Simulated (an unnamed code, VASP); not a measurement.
PbSO: VASP beside the unnamed code

```
CELL_PARAMETERS angstrom
3.60086 0.00000 0.00000
-1.80043 3.11844 0.00000
0.00000 0.00000 29.36589
ATOMIC_POSITIONS crystal
Pb 0.00000 0.00000 0.31370
O 0.33333 0.66667 0.34595
S 0.66667 0.33333 0.25979
```

Alike in both runs: task single point; functional PBE; k mesh 12 × 12 × 1; occupations fermi-dirac, width 0.02 eV; no spin polarisation.

```csv
,VASP,unnamed code
version,VASP 6.6.1,unnamed code
potentials or method,"VASP PAW PBE potentials, release 64 (Pb_d, O, S)","plane waves, PAW"
plane-wave cutoff (eV),520,420
valence electrons in the cell,26,26
```

```csv
,VASP,unnamed code,unnamed code less VASP
rms of the force components (eV/Å),0.153,0.148,-0.0043
```

Atom by atom the forces differ by 0.016 eV/Å (rms over components).

Neither program's run includes spin-orbit coupling.

How long it took:

- unnamed code: 6.3 s of wall time on 4 threads of an Arm Neoverse V2, started by `dft run input.yaml --threads 4 --pin off --max-ram 5529MiB --backend cpu --events-out ev --progress --plain --runs-dir out`.

Each run was timed once on a shared host, so it is rough. A time includes anything else that the run computed. The unnamed code was a development build.
